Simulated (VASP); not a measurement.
# Cr (Fm-3m) in VASP: notebook, part 2 of 2

VASP 6.6.1. Earlier steps stand in the parts before.

**5. Single point, r2SCAN, collinear spin, ferromagnetic start (12.56 Å³/atom)**

This run uses another cell than the first one, of 12.56 Å³/atom.

Input file POSCAR:

```
Cr
1.0
    0.0000000000      1.8450846073      1.8450846073
    1.8450846073      0.0000000000      1.8450846073
    1.8450846073      1.8450846073      0.0000000000
Cr
1
Direct
    0.0000000000      0.0000000000      0.0000000000
```

Input file INCAR.step1:

```
PREC     = Accurate       # precision mode
ENCUT    = 520            # plane-wave cutoff, eV
ISMEAR   = -1             # smearing method
SIGMA    = 0.05           # smearing width, eV
LREAL    = F              # projectors in reciprocal space
LASPH    = T              # aspherical terms in the spheres
NELM     = 150            # most SCF steps
ISPIN    = 2              # spin polarisation
MAGMOM   = 1.5            # initial moments
LMAXMIX  = 4              # l up to which the mixer works
NBANDS   = 16             # bands
GGA      = PE             # functional
ALGO     = Normal         # electronic algorithm
EDIFF    = 1E-4           # SCF threshold, eV
LWAVE    = T              # write WAVECAR
LCHARG   = F              # write CHGCAR
```

Input file INCAR.step2:

```
PREC     = Accurate       # precision mode
ENCUT    = 520            # plane-wave cutoff, eV
EDIFF    = 1E-7           # SCF threshold, eV
ISMEAR   = -1             # smearing method
SIGMA    = 0.05           # smearing width, eV
LREAL    = F              # projectors in reciprocal space
LASPH    = T              # aspherical terms in the spheres
NELM     = 150            # most SCF steps
ALGO     = Normal         # electronic algorithm
ISIF     = 2              # what is computed and relaxed
LWAVE    = F              # write WAVECAR
LCHARG   = T              # write CHGCAR
ISPIN    = 2              # spin polarisation
MAGMOM   = 1.5            # initial moments
LORBIT   = 11             # projections on sites
LMAXMIX  = 4              # l up to which the mixer works
METAGGA  = R2SCAN         # meta-GGA
LMIXTAU  = T            
LELF     = T              # ELF
LVHAR    = T            
NBANDS   = 16             # bands
ISTART   = 1
```

Input file KPOINTS:

```
regular mesh
0
Gamma
  17 17 17
```

Potentials or basis: VASP PAW PBE potentials, release 64 (Cr_pv).

Started as:

```console
> cat potpaw_PBE.64/Cr_pv/POTCAR > POTCAR
> cp INCAR.step1 INCAR
> mpirun -np 1 vasp_std > vasp.out
> cp INCAR.step2 INCAR
> mpirun -np 1 vasp_std > vasp.out
```

OUTCAR:

```text
PREC = Accurate
   ENCUT = 520
   EDIFF = 1E-7
   ISMEAR = -1
   LREAL = F
   LASPH = T
   NELM = 150
   ISIF = 2
   ISPIN = 2
   LORBIT = 11
   METAGGA = R2SCAN
   ISTART = 1

 ion  position               nearest neighbor table
   1  0.000  0.000  0.000-

  LATTYP: Found a face centered cubic cell.
 ALAT       =     3.6901692146

  Lattice vectors:

 A1 = (   0.0000000000,   1.8450846073,   1.8450846073)
 A2 = (   1.8450846073,   0.0000000000,   1.8450846073)
 A3 = (   1.8450846073,   1.8450846073,   0.0000000000)

Analysis of symmetry for initial positions (statically):
=====================================================================
 Subroutine PRICEL returns:
 Original cell was already a primitive cell.

 Routine SETGRP: Setting up the symmetry group for a
 face centered cubic supercell.

 Subroutine GETGRP returns: Found 48 space group operations
 (whereof 48 operations were pure point group operations)
 out of a pool of 48 trial point group operations.

The static configuration has the point symmetry O_h .

Analysis of symmetry for dynamics (positions and initial velocities):
[... 636 lines left out ...]

 [... further k-points ...]

 spin component 2

 k-point     1 :       0.0000    0.0000    0.0000
  band No.  band energies     occupation
      1     -34.5657      1.00000
      2     -34.5657      1.00000
      3     -34.5657      1.00000
      4       1.6660      1.00000
      5       9.1079      0.99984
      6       9.1079      0.99984
[... 435 lines left out ...]
      5       8.7197      1.00000
      6       9.3553      0.97745
[... 8 lines left out ...]
     15      38.4619      0.00000
     16      40.3392      0.00000

 [... further k-points ...]

------------------------ aborting loop because EDIFF is reached ----------------------------------------

  FORCE on cell =-STRESS in cart. coord.  units (eV):
  Direction    XX          YY          ZZ          XY          YZ          ZX
  --------------------------------------------------------------------------------------
  -------------------------------------------------------------------------------------
  Total       -1.2840121     -1.2840121     -1.2840121     -0.0000000     -0.0000000     -0.0000000
  in kB     -163.7573630   -163.7573630   -163.7573630     -0.0000000     -0.0000000     -0.0000000
  external PRESSURE =    -163.7573630 kB  Pullay stress =       0.0000000 kB

 VOLUME and BASIS-vectors are now :
 -----------------------------------------------------------------------------
  energy-cutoff  :      520.00
  volume of cell :       12.56
      direct lattice vectors                 reciprocal lattice vectors
     0.000000000  1.845084607  1.845084607    -0.270990283  0.270990283  0.270990283
     1.845084607  0.000000000  1.845084607     0.270990283 -0.270990283  0.270990283
     1.845084607  1.845084607  0.000000000     0.270990283  0.270990283 -0.270990283

 POSITION                                       TOTAL-FORCE (eV/Angst)
 -----------------------------------------------------------------------------------
      0.00000      0.00000      0.00000         0.000000     -0.000000     -0.000000
 -----------------------------------------------------------------------------------
    total drift:                                0.000000     -0.000000      0.000000

  FREE ENERGIE OF THE ION-ELECTRON SYSTEM (eV)
  ---------------------------------------------------
  free  energy   TOTEN  =       -14.3087067982 eV

  energy  without entropy=      -14.2935528357  energy(sigma->0) =      -14.30112982

 total charge

# of ion       s       p       d       tot
------------------------------------------
    1        0.697   6.361   4.087  11.145

 magnetization (x)

# of ion       s       p       d       tot
------------------------------------------
    1       -0.000  -0.000  -0.000  -0.000
```

OUTCAR.step1:

```text
PREC = Accurate
   ENCUT = 520
   ISMEAR = -1
   LREAL = F
   LASPH = T
   NELM = 150
[... 1146 lines left out ...]

 POSITION                                       TOTAL-FORCE (eV/Angst)
 -----------------------------------------------------------------------------------
      0.00000      0.00000      0.00000         0.000000     -0.000000     -0.000000
 -----------------------------------------------------------------------------------
    total drift:                                0.000000      0.000000      0.000000

  FREE ENERGIE OF THE ION-ELECTRON SYSTEM (eV)
  ---------------------------------------------------
  free  energy   TOTEN  =        -9.1022390007 eV

  energy  without entropy=       -9.0852572612  energy(sigma->0) =       -9.09374813
```

OSZICAR.step1:

```text
N       E                     dE             d eps       ncg     rms          rms(c)
DAV:   1     0.809487624974E+02    0.80949E+02   -0.62197E+03 10824   0.838E+02
DAV:   2    -0.906974143533E+01   -0.90019E+02   -0.85801E+02 11408   0.244E+02
DAV:   3    -0.105598403944E+02   -0.14901E+01   -0.14871E+01 12280   0.347E+01
DAV:   4    -0.105655224611E+02   -0.56821E-02   -0.56819E-02 12424   0.213E+00
DAV:   5    -0.105655694535E+02   -0.46992E-04   -0.46993E-04 12416   0.174E-01    0.125E+01
DAV:   6    -0.911624915712E+01    0.14493E+01   -0.23654E+00 10744   0.269E+01    0.253E+00
DAV:   7    -0.910756732657E+01    0.86818E-02   -0.73918E-02 11192   0.342E+00    0.142E+00
DAV:   8    -0.910324800071E+01    0.43193E-02   -0.24290E-03 12584   0.653E-01    0.828E-01
DAV:   9    -0.910200329510E+01    0.12447E-02   -0.13405E-03 11648   0.449E-01    0.137E-01
DAV:  10    -0.910215421100E+01   -0.15092E-03   -0.26985E-04 11584   0.165E-01    0.865E-02
DAV:  11    -0.910223900068E+01   -0.84790E-04   -0.13052E-05  5616   0.340E-02
   1 F= -.91022390E+01 E0= -.90937481E+01  d E =-.169817E-01  mag=     0.0219
```

Run time: 5.3 min. Hardware: 1 thread of Intel Xeon Platinum 8259CL at 2.50GHz (Skylake/Cascade Lake), shared host; peak memory 0.18 GiB.

What came out:

```
Free energy                                           : -14.3087 eV
Pressure                                              : -16.4 GPa
Band gap on the k mesh                                : zero (filled and empty bands overlap)
Net moment                                            : 0.00 μB per cell
Valence electrons inside the program's atomic spheres : Cr 11.14
```

Levels at points of the mesh, in eV from the Fermi level:
Spin up:
```
           k point  band 2  band 3  band 4  band 5  band 6  band 7  band 8  band 9  band 10  band 11
(0.00, 0.00, 0.00)  -44.11  -44.11   -7.88   -0.44   -0.44   -0.44    1.44    1.44     3.36    20.03
```
Spin down:
| k point | band 2 | band 3 | band 4 | band 5 | band 6 | band 7 | band 8 | band 9 | band 10 | band 11 |
| --- | --- | --- | --- | --- | --- | --- | --- | --- | --- | --- |
| (0.00, 0.00, 0.00) | -44.11 | -44.11 | -7.88 | -0.44 | -0.44 | -0.44 | 1.44 | 1.44 | 3.36 | 20.03 |

Caveat: the cell stands under tension; the moments typed at the start vanished in this run; the PAW data sets were made with another functional, which shifts forces and pressure a little.

**6. Single point, r2SCAN, collinear spin, ferromagnetic start (13.03 Å³/atom)**

This run uses another cell than the first one, of 13.03 Å³/atom.

Input file POSCAR:

```
Cr
1.0
    0.0000000000      1.8675878569      1.8675878569
    1.8675878569      0.0000000000      1.8675878569
    1.8675878569      1.8675878569      0.0000000000
Cr
1
Direct
    0.0000000000      0.0000000000      0.0000000000
```

Input file INCAR.step1:

```
SYSTEM = Cr
PREC = Accurate
ENCUT = 520
ISMEAR = -1
SIGMA = 0.05
LREAL = .FALSE.
LASPH = .TRUE.
NELM = 150
ISPIN = 2
MAGMOM = 1.5
LMAXMIX = 4
NBANDS = 16
GGA = PE
ALGO = Normal
EDIFF = 1E-4
LWAVE = .TRUE.
LCHARG = .FALSE.
```

Input file INCAR.step2:

```
SYSTEM = Cr
PREC = Accurate
ENCUT = 520
EDIFF = 1E-7
ISMEAR = -1
SIGMA = 0.05
LREAL = .FALSE.
LASPH = .TRUE.
NELM = 150
ALGO = Normal
ISIF = 2
LWAVE = .FALSE.
LCHARG = .FALSE.
ISPIN = 2
MAGMOM = 1.5
LORBIT = 11
LMAXMIX = 4
METAGGA = R2SCAN
LMIXTAU = .TRUE.
NBANDS = 16
ISTART = 1
```

Input file KPOINTS:

```
regular mesh
0
G
  17 17 17
  0 0 0
```

Potentials or basis: VASP PAW PBE potentials, release 64 (Cr_pv).

Started as:

```console
> cat potpaw_PBE.64/Cr_pv/POTCAR > POTCAR
> cp INCAR.step1 INCAR
> mpirun -np 1 vasp_std > vasp.out
> cp INCAR.step2 INCAR
> mpirun -np 1 vasp_std > vasp.out
```

OUTCAR:

```text
SYSTEM = Cr
   PREC = Accurate
   ENCUT = 520
   EDIFF = 1E-7
   ISMEAR = -1
   LREAL = .FALSE.
   LASPH = .TRUE.
   NELM = 150
   ISIF = 2
   ISPIN = 2
   LORBIT = 11
   METAGGA = R2SCAN
   ISTART = 1

 ion  position               nearest neighbor table
   1  0.000  0.000  0.000-

  LATTYP: Found a face centered cubic cell.
 ALAT       =     3.7351757138

  Lattice vectors:

 A1 = (   0.0000000000,   1.8675878569,   1.8675878569)
 A2 = (   1.8675878569,   0.0000000000,   1.8675878569)
 A3 = (   1.8675878569,   1.8675878569,   0.0000000000)

Analysis of symmetry for initial positions (statically):
=====================================================================
 Subroutine PRICEL returns:
 Original cell was already a primitive cell.

 Routine SETGRP: Setting up the symmetry group for a
 face centered cubic supercell.

 Subroutine GETGRP returns: Found 48 space group operations
 (whereof 48 operations were pure point group operations)
 out of a pool of 48 trial point group operations.

The static configuration has the point symmetry O_h .

Analysis of symmetry for dynamics (positions and initial velocities):
[... 641 lines left out ...]
 k-point     1 :       0.0000    0.0000    0.0000
  band No.  band energies     occupation
      1     -35.0921      1.00000
      2     -35.0921      1.00000
      3     -35.0921      1.00000
      4       1.3323      1.00000
      5       8.6654      0.99975
      6       8.6654      0.99975
[... 435 lines left out ...]
      5       8.2975      1.00000
      6       8.9011      0.97303
[... 8 lines left out ...]
     15      37.3384      0.00000
     16      39.1086      0.00000

 [... further k-points ...]

------------------------ aborting loop because EDIFF is reached ----------------------------------------

  FORCE on cell =-STRESS in cart. coord.  units (eV):
  Direction    XX          YY          ZZ          XY          YZ          ZX
  --------------------------------------------------------------------------------------
  -------------------------------------------------------------------------------------
  Total       -1.8419675     -1.8419675     -1.8419675      0.0000000      0.0000000     -0.0000000
  in kB     -226.5267184   -226.5267184   -226.5267184      0.0000000      0.0000000     -0.0000000
  external PRESSURE =    -226.5267184 kB  Pullay stress =       0.0000000 kB

 VOLUME and BASIS-vectors are now :
 -----------------------------------------------------------------------------
  energy-cutoff  :      520.00
  volume of cell :       13.03
      direct lattice vectors                 reciprocal lattice vectors
     0.000000000  1.867587857  1.867587857    -0.267725022  0.267725022  0.267725022
     1.867587857  0.000000000  1.867587857     0.267725022 -0.267725022  0.267725022
     1.867587857  1.867587857  0.000000000     0.267725022  0.267725022 -0.267725022

 POSITION                                       TOTAL-FORCE (eV/Angst)
 -----------------------------------------------------------------------------------
      0.00000      0.00000      0.00000         0.000000      0.000000      0.000000
 -----------------------------------------------------------------------------------
    total drift:                                0.000000     -0.000000      0.000000

  FREE ENERGIE OF THE ION-ELECTRON SYSTEM (eV)
  ---------------------------------------------------
  free  energy   TOTEN  =       -14.2518039965 eV

  energy  without entropy=      -14.2359827263  energy(sigma->0) =      -14.24389336

 total charge

# of ion       s       p       d       tot
------------------------------------------
    1        0.691   6.341   4.051  11.084

 magnetization (x)

# of ion       s       p       d       tot
------------------------------------------
    1       -0.000  -0.000  -0.000  -0.000
```

OUTCAR.step1:

```text
SYSTEM = Cr
   PREC = Accurate
   ENCUT = 520
   ISMEAR = -1
   LREAL = .FALSE.
   LASPH = .TRUE.
[... 1149 lines left out ...]
 -----------------------------------------------------------------------------------
      0.00000      0.00000      0.00000        -0.000000      0.000000     -0.000000
 -----------------------------------------------------------------------------------
    total drift:                                0.000000      0.000000      0.000000

  FREE ENERGIE OF THE ION-ELECTRON SYSTEM (eV)
  ---------------------------------------------------
  free  energy   TOTEN  =        -9.0579624543 eV

  energy  without entropy=       -9.0400828447  energy(sigma->0) =       -9.04902265
```

Run time: 4.9 min. Hardware: 1 thread of Intel Xeon Platinum 8259CL at 2.50GHz (Skylake/Cascade Lake), shared host; peak memory 0.17 GiB.

Results:

| Quantity | Value |
| --- | --- |
| Free energy | -14.2518 eV |
| Pressure | -22.7 GPa |
| Band gap on the k mesh | zero (filled and empty bands overlap) |
| Net moment | 0.00 μB per cell |
| Valence electrons inside the program's atomic spheres | Cr 11.08 |

Levels at points of the mesh, in eV from the Fermi level:
Spin up:
```tsv
k point	band 2	band 3	band 4	band 5	band 6	band 7	band 8	band 9	band 10	band 11
(0.00, 0.00, 0.00)	-44.17	-44.17	-7.75	-0.42	-0.42	-0.42	1.37	1.37	3.29	19.79
```
Spin down:
```csv
k point,band 4,band 5,band 6,band 7,band 8,band 9
"(0.00, 0.00, 0.00)",-7.75,-0.42,-0.42,-0.42,1.37,1.37
```

Caveat: the cell stands under tension; the moments typed at the start vanished in this run; the PAW data sets were made with another functional, which shifts forces and pressure a little.
